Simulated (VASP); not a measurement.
# AlTc12 in VASP: a series of runs, part 2 of 2

VASP 6.6.1. The steps go on from the part before.

## 3. Single point, PBE

Contents of INCAR:

```
SYSTEM = AlTc12
ALGO     = Normal         ! electronic algorithm
EDIFF    = 1E-6           ! SCF threshold, eV
ENCUT    = 520            ! plane-wave cutoff, eV
GGA      = PE             ! functional
ISIF     = 2              ! what is computed and relaxed
ISMEAR   = 0              ! smearing method
LASPH    = .True.         ! aspherical terms in the spheres
LCHARG   = .False.        ! write CHGCAR
LREAL    = .False.        ! projectors in reciprocal space
LWAVE    = .False.        ! write WAVECAR
NBANDS   = 92             ! bands
NELM     = 80             ! most SCF steps
PREC     = Accurate       ! precision mode
SIGMA    = 0.1            ! smearing width, eV
```

Contents of KPOINTS:

```
k-points
0
Gamma
  4 4 1
  0 0 0
```

Contents of POSCAR:

```
AlTc12
1.0
    5.4800000000      0.0000000000      0.0000000000
    2.7400000000      4.7458190000      0.0000000000
    0.0000000000      0.0000000000     15.3949600000
Tc Al
12 1
Direct
    0.0000000000      0.0000000000      0.0649563234
    0.5000000000      0.0000000000      0.0649563234
   -0.0000000527      0.5000001054      0.0649563234
    0.4999999473      0.5000001054      0.0649563234
   -0.1666667018      0.3333334036      0.2076965448
    0.3333332982      0.3333334036      0.2076965448
   -0.1666666491      0.8333332982      0.2076965448
    0.3333333509      0.8333332982      0.2076965448
    0.0000000000      0.0000000000      0.3504367663
    0.5000000000      0.0000000000      0.3504367663
   -0.0000000527      0.5000001054      0.3504367663
    0.4999999473      0.5000001054      0.3504367663
    0.7460013699      0.2761607638      0.5076310689
```

Potentials or basis: VASP PAW PBE potentials, release 64 (Tc_pv, Al).

Launch:

```sh
$ cat potpaw_PBE.64/Tc_pv/POTCAR potpaw_PBE.64/Al/POTCAR > POTCAR
$ mpirun -np 1 vasp_std > vasp.out
```

OUTCAR:

```text
SYSTEM = AlTc12
   EDIFF = 1E-6
   ENCUT = 520
   GGA = PE
   ISIF = 2
   ISMEAR = 0
   LASPH = .True.
   LREAL = .False.
   NELM = 80
   PREC = Accurate

 ion  position               nearest neighbor table
   1  0.000  0.000  0.065-   7 2.71   8 2.71   5 2.71   4 2.74   3 2.74   2 2.74   2 2.74   3 2.74
                             4 2.74
   2  0.500  0.000  0.065-   7 2.71   8 2.71   6 2.71   3 2.74   4 2.74   1 2.74   1 2.74   4 2.74
                             3 2.74
   3  1.000  0.500  0.065-   7 2.71   5 2.71   6 2.71   2 2.74   1 2.74   4 2.74   4 2.74   1 2.74
                             2 2.74
   4  0.500  0.500  0.065-   8 2.71   6 2.71   5 2.71   1 2.74   2 2.74   3 2.74   3 2.74   2 2.74
                             1 2.74
   5  0.833  0.333  0.208-   3 2.71   4 2.71  11 2.71  12 2.71   1 2.71   9 2.71   7 2.74   8 2.74
                             6 2.74   6 2.74   8 2.74   7 2.74
   6  0.333  0.333  0.208-   4 2.71   3 2.71  12 2.71  11 2.71   2 2.71  10 2.71   8 2.74   7 2.74
                             5 2.74   5 2.74   7 2.74   8 2.74
   7  0.833  0.833  0.208-   3 2.71  11 2.71   1 2.71   2 2.71  10 2.71   9 2.71   5 2.74   6 2.74
                             8 2.74   8 2.74   6 2.74   5 2.74
   8  0.333  0.833  0.208-   4 2.71  12 2.71   1 2.71   2 2.71  10 2.71   9 2.71   6 2.74   5 2.74
                             7 2.74   7 2.74   5 2.74   6 2.74
   9  0.000  0.000  0.350-   7 2.71   8 2.71   5 2.71  12 2.74  11 2.74  10 2.74  10 2.74  11 2.74
                            12 2.74  13 2.82
  10  0.500  0.000  0.350-   7 2.71   8 2.71   6 2.71  11 2.74  12 2.74   9 2.74   9 2.74  12 2.74
                            11 2.74
  11  1.000  0.500  0.350-   7 2.71   5 2.71   6 2.71  10 2.74   9 2.74  12 2.74  12 2.74   9 2.74
                            10 2.74  13 3.32
  12  0.500  0.500  0.350-   8 2.71   6 2.71   5 2.71   9 2.74  10 2.74  11 2.74  11 2.74  10 2.74
                             9 2.74  13 2.74
  13  0.746  0.276  0.508-  12 2.74   9 2.82  11 3.32

  LATTYP: Found a hexagonal cell.
 ALAT       =     5.4799998158
 C/A-ratio  =     2.8092993645

  Lattice vectors:

[... 171 lines left out ...]
  volume of cell :      400.38
 maximum number of plane-waves:     10804
 NGX is ok and might be reduce to    42

 number of electron     159.0000030 magnetization

 Free energy of the ion-electron system (eV)
  ---------------------------------------------------
  ext. energy  EPLUGINS =         0.00000000
  ---------------------------------------------------
  free energy    TOTEN  =      -119.34245371 eV

  energy without entropy =     -119.24027926  energy(sigma->0) =     -119.29136649

 E-fermi :   3.5612     XC(G=0):  -7.8509

 val. band max:        3.5594860939   @ k =   0.0000   0.2500   0.0000
 cond. band min:       3.5629599684   @ k =   0.2500   0.0000   0.0000
 fundamental gap:      0.0034738744
 Fermi energy:         3.5611542996

 k-point     1 :       0.0000    0.0000    0.0000
  band No.  band energies     occupation
      1     -35.8770      2.00000
      2     -35.8727      2.00000
      3     -35.8662      2.00000
      4     -35.8617      2.00000
      5     -35.8340      2.00000
      6     -35.8309      2.00000
[... 929 lines left out ...]
     90       4.8612      0.00000
     91       4.9542      0.00000
 [bands above 91 left out]

------------------------ aborting loop because EDIFF is reached ----------------------------------------

  FORCE on cell =-STRESS in cart. coord.  units (eV):
  Direction    XX          YY          ZZ          XY          YZ          ZX
  --------------------------------------------------------------------------------------
  -------------------------------------------------------------------------------------
  Total      -13.4036181    -13.2705459    -15.2127925     -0.1746315     -0.0584040      0.1364814
  in kB      -53.6367350    -53.1042251    -60.8764376     -0.6988160     -0.2337128      0.5461523
  external PRESSURE =     -55.8724659 kB  Pullay stress =       0.0000000 kB

 VOLUME and BASIS-vectors are now :
 -----------------------------------------------------------------------------
  energy-cutoff  :      520.00
  volume of cell :      400.38
      direct lattice vectors                 reciprocal lattice vectors
     5.480000000  0.000000000  0.000000000     0.182481752 -0.105355893  0.000000000
     2.740000000  4.745819000  0.000000000     0.000000000  0.210711787  0.000000000
     0.000000000  0.000000000 15.394960000     0.000000000  0.000000000  0.064956323

 POSITION                                       TOTAL-FORCE (eV/Angst)
 -----------------------------------------------------------------------------------
      0.00000      0.00000      1.00000         0.003483      0.066929      0.716782
      2.74000      0.00000      1.00000         0.014438      0.013763      0.851748
      6.85000      2.37291      1.00000        -0.024836     -0.018186      0.746978
      4.11000      2.37291      1.00000         0.050276     -0.031920      0.705687
      5.48000      1.58194      3.19748        -0.031960     -0.031104      0.007709
      2.74000      1.58194      3.19748        -0.018030     -0.025789     -0.194329
      6.85000      3.95485      3.19748        -0.017862     -0.004504     -0.178665
      4.11000      3.95485      3.19748        -0.033085     -0.012413     -0.131109
      0.00000      0.00000      5.39496         0.162350     -0.246153     -0.180551
      2.74000      0.00000      5.39496        -0.046799     -0.023831     -0.398712
      6.85000      2.37291      5.39496         0.062949      0.035234     -0.581541
      4.11000      2.37291      5.39496        -0.164801      0.313460     -0.194117
      4.84477      1.31061      7.81496         0.043879     -0.035485     -1.169880
 -----------------------------------------------------------------------------------
    total drift:                                0.000256      0.000141      0.000531

  FREE ENERGIE OF THE ION-ELECTRON SYSTEM (eV)
  ---------------------------------------------------
  free  energy   TOTEN  =      -119.3424537124 eV

  energy  without entropy=     -119.2402792626  energy(sigma->0) =     -119.29136649
```

OSZICAR:

```text
N       E                     dE             d eps       ncg     rms          rms(c)
DAV:   1     0.205020508479E+04    0.20502E+04   -0.94005E+04  2304   0.161E+03
DAV:   2    -0.283728970891E+02   -0.20786E+04   -0.20286E+04  1960   0.460E+02
DAV:   3    -0.125255128336E+03   -0.96882E+02   -0.92921E+02  2728   0.960E+01
[... 16 lines left out ...]
DAV:  20    -0.119342220445E+03   -0.89029E-03   -0.10605E-03  2136   0.112E-01    0.632E-02
DAV:  21    -0.119342390415E+03   -0.16997E-03   -0.36260E-04  2424   0.999E-02    0.581E-02
DAV:  22    -0.119342423468E+03   -0.33053E-04   -0.17376E-04  2488   0.743E-02    0.288E-02
DAV:  23    -0.119342454952E+03   -0.31484E-04   -0.10751E-04  2336   0.491E-02    0.189E-02
DAV:  24    -0.119342452851E+03    0.21009E-05   -0.39790E-05  2512   0.332E-02    0.111E-02
DAV:  25    -0.119342453712E+03   -0.86175E-06   -0.83970E-06  1928   0.156E-02
   1 F= -.11934245E+03 E0= -.11929137E+03  d E =-.102174E+00
```

It took 24 min on 1 thread of Intel Xeon 8481C, shared host; peak memory 0.63 GiB.

Results:

```yaml
Free_energy: -119.3425 eV
Largest_force: 1.171 eV/Å
Band_gap_on_the_k_mesh: zero (an odd number of electrons rules out a gap without spin polarisation)
```

Forces in eV/Å, atoms in the order of the input:
```
Tc   0.003  0.067  0.717
Tc   0.014  0.014  0.852
Tc  -0.025 -0.018  0.747
Tc   0.050 -0.032  0.706
Tc  -0.032 -0.031  0.008
Tc  -0.018 -0.026 -0.194
Tc  -0.018 -0.005 -0.179
Tc  -0.033 -0.012 -0.131
Tc   0.162 -0.246 -0.181
Tc  -0.047 -0.024 -0.399
Tc   0.063  0.035 -0.582
Tc  -0.165  0.313 -0.194
Al   0.044 -0.035 -1.170
```

Caveat: there is no dipole correction, which matters where the two faces differ.

The gap in the log of VASP goes by the Fermi energy; the results here count the filled bands.